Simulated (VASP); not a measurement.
# Ga2PN (P-4m2) in VASP: further runs

Runs on Ga2PN. Level: PBE. Tasks: single point.

Everything below comes from runs of VASP 6.6.1. Logs are shortened: lines on timing, memory, paths and dates and some standing lists are left out, and cuts for length are marked.

### 1 The cell of the first run

It takes space group P-4m2 (No. 115, tetragonal). The conventional cell has a = 3.583 Å, b = 3.583 Å, c = 4.995 Å, α = 90.00°, β = 90.00°, γ = 90.00°. Ga (site symmetry 2mm) has 2 N at 2.07 Å and 2 P at 2.31 Å within 2.7 Å. P (site symmetry -4m2) has 4 Ga at 2.31 Å within 3.1 Å. Within 2.7 Å of N (site symmetry -4m2) lie 4 Ga at 2.07 Å.

The cell was generated, and may not be a known phase.

### 2 Single point, PBE

INCAR reads:

```
SYSTEM = Ga2PN
  PREC = Accurate
  ENCUT = 600
  EDIFF = 1E-6
  ISMEAR = 0
  SIGMA = 0.15
  LREAL = .FALSE.
  LASPH = .TRUE.
  NELM = 120
  ALGO = Normal
  ISIF = 2
  LWAVE = .FALSE.
  LCHARG = .TRUE.
  GGA = PE
  LELF = .TRUE.
  LVHAR = .TRUE.
  NBANDS = 26
  GGA_COMPAT = .FALSE.
```

KPOINTS reads:

```
regular mesh
0
G
  4 4 3
  0 0 0
```

POSCAR reads:

```
Ga2PN
1.0
    3.5834652045      0.0000000000      0.0000000000
    0.0000000000      3.5834652045      0.0000000000
    0.0000000000      0.0000000000      4.9948705322
Ga P N
2 1 1
Direct
    0.5000000000      0.0000000000      0.7073513860
    0.0000000000      0.5000000000      0.2926486140
    0.5000000000      0.5000000000      0.0000000000
    0.0000000000      0.0000000000      0.5000000000
```

Potentials or basis: VASP PAW PBE potentials, release 64 (Ga_d, P, N).

On the command line:

```bash
> cat potpaw_PBE.64/Ga_d/POTCAR potpaw_PBE.64/P/POTCAR potpaw_PBE.64/N/POTCAR > POTCAR
> mpirun -np 1 vasp_std > vasp.out
```

OUTCAR:

```text
SYSTEM = Ga2PN
   PREC = Accurate
   ENCUT = 600
   EDIFF = 1E-6
   ISMEAR = 0
   LREAL = .FALSE.
   LASPH = .TRUE.
   NELM = 120
   ISIF = 2
   GGA = PE

 ion  position               nearest neighbor table
   1  0.500  0.000  0.707-   4 2.07   4 2.07   3 2.31   3 2.31
   2  0.000  0.500  0.293-   4 2.07   4 2.07   3 2.31   3 2.31
   3  0.500  0.500  0.000-   1 2.31   2 2.31   1 2.31   2 2.31
   4  0.000  0.000  0.500-   1 2.07   2 2.07   2 2.07   1 2.07

  LATTYP: Found a simple tetragonal cell.
 ALAT       =     3.5834652045
 C/A-ratio  =     1.3938660618

  Lattice vectors:

 A1 = (   3.5834652045,   0.0000000000,   0.0000000000)
 A2 = (   0.0000000000,   3.5834652045,   0.0000000000)
 A3 = (   0.0000000000,   0.0000000000,   4.9948705322)

Analysis of symmetry for initial positions (statically):
=====================================================================
 Subroutine PRICEL returns:
 Original cell was already a primitive cell.

 Routine SETGRP: Setting up the symmetry group for a
 simple tetragonal supercell.

 Subroutine GETGRP returns: Found  8 space group operations
 (whereof  8 operations were pure point group operations)
 out of a pool of 16 trial point group operations.

The static configuration has the point symmetry D_2d.

Analysis of symmetry for dynamics (positions and initial velocities):
=====================================================================
 Subroutine PRICEL returns:
 Original cell was already a primitive cell.

 Routine SETGRP: Setting up the symmetry group for a
 simple tetragonal supercell.

 Subroutine GETGRP returns: Found  8 space group operations
 (whereof  8 operations were pure point group operations)
 out of a pool of 16 trial point group operations.

The dynamic configuration has the point symmetry D_2d.

 Subroutine INISYM returns: Found  8 space group operations
 (whereof  8 operations are pure point group operations),
 and found     1 'primitive' translations

----------------------------------------------------------------------------------------

                                     Primitive cell

  volume of cell :      64.1402

  direct lattice vectors                    reciprocal lattice vectors
     3.583465204  0.000000000  0.000000000     0.279059498  0.000000000  0.000000000
     0.000000000  3.583465204  0.000000000     0.000000000  0.279059498  0.000000000
     0.000000000  0.000000000  4.994870532     0.000000000  0.000000000  0.200205389

  length of vectors
     3.583465204  3.583465204  4.994870532     0.279059498  0.279059498  0.200205389

  position of ions in fractional coordinates (direct lattice)
     0.500000000  0.000000000  0.707351386
     0.000000000  0.500000000  0.292648614
     0.500000000  0.500000000  0.000000000
     0.000000000  0.000000000  0.500000000

  ion indices of the primitive-cell ions
   primitive index   ion index
                 1           1
                 2           2
                 3           3
                 4           4

----------------------------------------------------------------------------------------

 KPOINTS: regular mesh

Automatic generation of k-mesh.
 Grid dimensions read from file:
 generate k-points for:    4    4    3

 Generating k-lattice:

  Cartesian coordinates                     Fractional coordinates (reciprocal lattice)
     0.069764874  0.000000000  0.000000000     0.250000000  0.000000000  0.000000000
     0.000000000  0.069764874  0.000000000     0.000000000  0.250000000  0.000000000
     0.000000000  0.000000000  0.066735130     0.000000000  0.000000000  0.333333333

  Length of vectors
     0.069764874  0.069764874  0.066735130

  Shift w.r.t. Gamma in fractional coordinates (k-lattice)
     0.000000000  0.000000000  0.000000000

 Subroutine IBZKPT returns following result:
 ===========================================

 Found     12 irreducible k-points:

 Following reciprocal coordinates:
            Coordinates               Weight
  0.000000  0.000000  0.000000      1.000000
  0.250000  0.000000  0.000000      4.000000
  0.500000  0.000000  0.000000      2.000000
  0.250000  0.250000  0.000000      4.000000
  0.500000  0.250000  0.000000      4.000000
  0.500000  0.500000  0.000000      1.000000
  0.000000  0.000000  0.333333      2.000000
  0.250000  0.000000  0.333333      8.000000
  0.500000  0.000000  0.333333      4.000000
  0.250000  0.250000  0.333333      8.000000
  0.500000  0.250000  0.333333      8.000000
  0.500000  0.500000  0.333333      2.000000
   k-points           NKPTS =     12   k-points in BZ     NKDIM =     12   number of bands    NBANDS=     26
   number of dos      NEDOS =    301   number of ions     NIONS =      4
   total plane-waves  NPLWV =  36000
   dimension x,y,z NGX =    30 NGY =   30 NGZ =   40
   dimension x,y,z NGXF=    60 NGYF=   60 NGZF=   80
   ions per type =               2   1   1
   NGX,Y,Z   is equivalent  to a cutoff of  13.92, 13.92, 13.31 a.u.
   NGXF,Y,Z  is equivalent  to a cutoff of  27.84, 27.84, 26.63 a.u.
 SYSTEM =  Ga2PN
   PREC   = accura    normal or accurate (medium, high low for compatibility)
   ISTART =      0    job   : 0-new  1-cont  2-samecut
   ICHARG =      2    charge: 1-file 2-atom 10-const
   ISPIN  =      1    spin polarized calculation?
   LNONCOLLINEAR =      F non collinear calculations
   LSORBIT =      F    spin-orbit coupling
   LASPH  =      T    aspherical Exc in radial PAW
   ENCUT  =  600.0 eV  44.10 Ry    6.64 a.u.   7.16  7.16  9.98*2*pi/ulx,y,z
   NELM   =    120;   NELMIN=  2; NELMDL= -5     # of ELM steps
   EDIFF  = 0.1E-05   stopping-criterion for ELM
   LREAL  =      F    real-space projection
   EDIFFG = 0.1E-04   stopping-criterion for IOM
   NSW    =      0    number of steps for IOM
   IBRION =     -1    ionic relax: 0-MD 1-quasi-New 2-CG
   NFREE  =      0    steps in history (QN), initial steepest desc. (CG)
   ISIF   =      2    stress and relaxation
   ISYM   =      2    0-nonsym 1-usesym 2-fastsym
   POTIM  = 0.5000    time-step for ionic-motion
   TEBEG  =    0.0;   TEEND  =   0.0 temperature during run
   PSTRESS=    0.0 pullay stress
   NELECT =      36.0000    total number of electrons
   NUPDOWN=      -1.0000    fix difference up-down
   EMIN   =  10.00;   EMAX   =-10.00  energy-range for DOS
   EFERMI =   0.00;   METHOD = LEGACY
   ISMEAR =     0;   SIGMA  =   0.15  broadening in eV -4-tet -1-fermi 0-gaus
   EFERMI_NEDOS =   21; number of points for ismear=-14 and -15
   IALGO  =     38    algorithm
   IMIX   =      4    mixing-type and parameters
     AMIX     =   0.40;   BMIX     =  1.00
     AMIX_MAG =   1.60;   BMIX_MAG =  1.00
  volume/ion in A,a.u.               =      16.04       108.21
  Fermi-wavevector in a.u.,A,eV,Ry     =   1.350409  2.551904 24.811660  1.823606
  Thomas-Fermi vector in A             =   2.477916
   LORBIT       =      0    0 simple, 1 ext, 2 COOP (PROOUT), +10 PAW based schemes
   GGA     = PE    functional components
   LHFCALC =     F    Hartree Fock is set to
   AEXX    =    0.0000 exact exchange contribution
   IVDW    =     0    specifies the selected vdW correction
   LEPSILON=     F    determine dielectric tensor
   LRPA    =     F    only Hartree local field effects (RPA)
 non-spin polarized calculation
 Gauss-broadening in eV      SIGMA  =   0.15
  energy-cutoff  :      600.00
  volume of cell :       64.14
 maximum number of plane-waves:      2172
 NGX is ok and might be reduce to    30

 number of electron      36.0000022 magnetization

 Free energy of the ion-electron system (eV)
  ---------------------------------------------------
  ext. energy  EPLUGINS =         0.00000000
  ---------------------------------------------------
  free energy    TOTEN  =       -20.29377609 eV

  energy without entropy =      -20.28769289  energy(sigma->0) =      -20.29073449

 E-fermi :   5.1337     XC(G=0): -10.5012

 val. band max:        5.0887263855   @ k =   0.0000   0.0000   0.0000
 cond. band min:       6.3863759349   @ k =   0.5000   0.0000   0.3333
 fundamental gap:      1.2976495494
 Fermi energy:         5.1336722794

 k-point     1 :       0.0000    0.0000    0.0000
  band No.  band energies     occupation
      1     -10.4185      2.00000
      2      -9.4843      2.00000
      3      -9.4843      2.00000
      4      -9.4489      2.00000
      5      -9.3942      2.00000
      6      -9.3512      2.00000
[... 18 lines left out ...]
     25      15.8662      0.00000
     26      15.9221      0.00000

 k-point     2 :       0.2500    0.0000    0.0000
  band No.  band energies     occupation
      1     -10.3519      2.00000
      2      -9.5385      2.00000
      3      -9.4693      2.00000
      4      -9.4489      2.00000
      5      -9.3722      2.00000
      6      -9.3687      2.00000
[... 18 lines left out ...]
     25      14.4173      0.00000
     26      14.8703      0.00000

 k-point     3 :       0.5000    0.0000    0.0000
  band No.  band energies     occupation
      1     -10.3066      2.00000
      2      -9.5666      2.00000
      3      -9.4589      2.00000
      4      -9.4456      2.00000
      5      -9.4032      2.00000
      6      -9.3476      2.00000
[... 18 lines left out ...]
     25      13.2612      0.00000
     26      14.5128      0.00000

 k-point     4 :       0.2500    0.2500    0.0000
  band No.  band energies     occupation
      1     -10.3023      2.00000
      2      -9.5837      2.00000
      3      -9.4432      2.00000
      4      -9.4142      2.00000
      5      -9.4109      2.00000
      6      -9.3458      2.00000
[... 18 lines left out ...]
     25      13.1444      0.00000
     26      14.0623      0.00000

 k-point     5 :       0.5000    0.2500    0.0000
  band No.  band energies     occupation
      1     -10.2695      2.00000
      2      -9.6155      2.00000
      3      -9.4278      2.00000
      4      -9.4104      2.00000
      5      -9.4019      2.00000
      6      -9.3339      2.00000
[... 18 lines left out ...]
     25      13.7589      0.00000
     26      14.9666      0.00000

 k-point     6 :       0.5000    0.5000    0.0000
  band No.  band energies     occupation
      1     -10.2463      2.00000
      2      -9.6524      2.00000
      3      -9.4050      2.00000
      4      -9.4024      2.00000
      5      -9.4024      2.00000
      6      -9.3233      2.00000
[... 18 lines left out ...]
     25      15.0850      0.00000
     26      18.2440      0.00000

 k-point     7 :       0.0000    0.0000    0.3333
  band No.  band energies     occupation
      1     -10.3937      2.00000
      2      -9.4877      2.00000
      3      -9.4682      2.00000
      4      -9.4682      2.00000
      5      -9.4020      2.00000
      6      -9.3600      2.00000
[... 18 lines left out ...]
     25      13.9178      0.00000
     26      14.9837      0.00000

 k-point     8 :       0.2500    0.0000    0.3333
  band No.  band energies     occupation
      1     -10.3440      2.00000
      2      -9.5507      2.00000
      3      -9.4639      2.00000
      4      -9.4493      2.00000
      5      -9.3856      2.00000
      6      -9.3728      2.00000
[... 18 lines left out ...]
     25      13.0471      0.00000
     26      13.5426      0.00000

 k-point     9 :       0.5000    0.0000    0.3333
  band No.  band energies     occupation
      1     -10.3112      2.00000
      2      -9.5912      2.00000
      3      -9.4570      2.00000
      4      -9.4502      2.00000
      5      -9.4140      2.00000
      6      -9.3559      2.00000
[... 18 lines left out ...]
     25      12.8655      0.00000
     26      14.3698      0.00000

 k-point    10 :       0.2500    0.2500    0.3333
  band No.  band energies     occupation
      1     -10.3001      2.00000
      2      -9.5719      2.00000
      3      -9.4678      2.00000
      4      -9.4177      2.00000
      5      -9.4099      2.00000
      6      -9.3461      2.00000
[... 18 lines left out ...]
     25      13.2132      0.00000
     26      14.3463      0.00000

 k-point    11 :       0.5000    0.2500    0.3333
  band No.  band energies     occupation
      1     -10.2712      2.00000
      2      -9.5985      2.00000
      3      -9.4657      2.00000
      4      -9.4099      2.00000
      5      -9.4021      2.00000
      6      -9.3295      2.00000
[... 18 lines left out ...]
     25      13.7454      0.00000
     26      14.1053      0.00000

 k-point    12 :       0.5000    0.5000    0.3333
  band No.  band energies     occupation
      1     -10.2446      2.00000
      2      -9.6142      2.00000
      3      -9.4619      2.00000
      4      -9.3896      2.00000
      5      -9.3896      2.00000
      6      -9.3255      2.00000
[... 18 lines left out ...]
     25      13.6804      0.00000
     26      14.2307      0.00000

------------------------ aborting loop because EDIFF is reached ----------------------------------------

  FORCE on cell =-STRESS in cart. coord.  units (eV):
  Direction    XX          YY          ZZ          XY          YZ          ZX
  --------------------------------------------------------------------------------------
  -------------------------------------------------------------------------------------
  Total       -0.1938112     -0.1938112     -0.0283617      0.0000000      0.0000000     -0.0000000
  in kB       -4.8412644     -4.8412644     -0.7084545      0.0000000      0.0000000     -0.0000000
  external PRESSURE =      -3.4636611 kB  Pullay stress =       0.0000000 kB

 VOLUME and BASIS-vectors are now :
 -----------------------------------------------------------------------------
  energy-cutoff  :      600.00
  volume of cell :       64.14
      direct lattice vectors                 reciprocal lattice vectors
     3.583465204  0.000000000  0.000000000     0.279059498  0.000000000  0.000000000
     0.000000000  3.583465204  0.000000000     0.000000000  0.279059498  0.000000000
     0.000000000  0.000000000  4.994870532     0.000000000  0.000000000  0.200205389

 POSITION                                       TOTAL-FORCE (eV/Angst)
 -----------------------------------------------------------------------------------
      1.79173      0.00000      3.53313         0.000000     -0.000000     -0.034843
      0.00000      1.79173      1.46174        -0.000000     -0.000000      0.034843
      1.79173      1.79173      0.00000        -0.000000      0.000000      0.000000
      0.00000      0.00000      2.49744        -0.000000     -0.000000      0.000000
 -----------------------------------------------------------------------------------
    total drift:                                0.000000      0.000000      0.000000

  FREE ENERGIE OF THE ION-ELECTRON SYSTEM (eV)
  ---------------------------------------------------
  free  energy   TOTEN  =       -20.2937760861 eV

  energy  without entropy=      -20.2876928949  energy(sigma->0) =      -20.29073449
```

Wall time 32 s (1 thread of Intel Xeon 8481C, shared host); peak memory 0.19 GiB.

What came out:

| Item | Value |
| --- | --- |
| Free energy | -20.2938 eV |
| Pressure | -0.3 GPa |
| Largest force | 0.035 eV/Å |
| Band gap on the k mesh | zero (filled and empty bands touch) |

Forces in eV/Å, atoms in the order of the input:
```
Ga   0.000  0.000 -0.035
Ga   0.000  0.000  0.035
P    0.000  0.000  0.000
N    0.000  0.000  0.000
```

Caveat: the k points lie up to 0.44 Å⁻¹ apart; semilocal functionals underestimate gaps, and a narrow one can read as zero.

### 3 Single point, PBE

This run uses another cell than the first one, of 15.97 Å³/atom.

INCAR reads:

```
SYSTEM = Ga2PN
PREC = Accurate
ENCUT = 600
EDIFF = 1E-6
ISMEAR = 0
SIGMA = 0.15
LREAL = .FALSE.
LASPH = .TRUE.
NELM = 120
ALGO = Normal
ISIF = 2
LWAVE = .FALSE.
LCHARG = .FALSE.
GGA = PE
NBANDS = 26
GGA_COMPAT = .FALSE.
```

KPOINTS is that of step 2.

POSCAR reads:

```
Ga2PN
1.0
    3.5699756328      0.0000000000      0.0000000000
    0.0000000000      3.5699756328      0.0000000000
    0.0000000000      0.0000000000      5.0108972260
Ga P N
2 1 1
Direct
    0.5000000000      0.0000000000      0.7068258410
    0.0000000000      0.5000000000      0.2931741590
    0.0000000000      0.0000000000      0.0000000000
    0.5000000000      0.5000000000      0.5000000000
```

Potentials or basis: VASP PAW PBE potentials, release 64 (Ga_d, P, N).

On the command line:

```bash
> cat potpaw_PBE.64/Ga_d/POTCAR potpaw_PBE.64/P/POTCAR potpaw_PBE.64/N/POTCAR > POTCAR
> mpirun -np 1 vasp_std > vasp.out
```

Run time: 19 s. Hardware: 1 thread of Intel Xeon (Emerald Rapids), shared host; peak memory 0.19 GiB.

It converged, with:

- Free energy: -20.2938 eV
- Pressure: 0.1 GPa
- Largest force: 0.024 eV/Å
- Band gap on the k mesh: zero (filled and empty bands touch)

Forces on the atoms (eV/Å):
```
Ga   0.000  0.000  0.024
Ga   0.000  0.000 -0.024
P    0.000  0.000  0.000
N    0.000  0.000  0.000
```

Stress tensor (GPa, compression positive):
```
 0.19  0.00  0.00
 0.00  0.19  0.00
 0.00  0.00 -0.07
```

Levels at points of the mesh, in eV from the Fermi level:
```tsv
k point	band 15	band 16	band 17	band 18	band 19	band 20	band 21	band 22
(0.00, 0.00, 0.00)	-3.44	-0.57	-0.50	-0.05	-0.05	2.90	3.43	5.67
(0.50, 0.00, 0.00)	-3.82	-3.46	-2.65	-0.35	2.90	3.71	4.72	4.83
(0.50, 0.50, 0.00)	-3.18	-3.01	-3.01	-2.67	1.34	2.03	2.86	2.86
```

Caveat: the k points lie up to 0.44 Å⁻¹ apart; semilocal functionals underestimate gaps, and a narrow one can read as zero.

(Part 1 of 2 ends here.)

The gap in the log of VASP goes by the Fermi energy; the results here count the filled bands.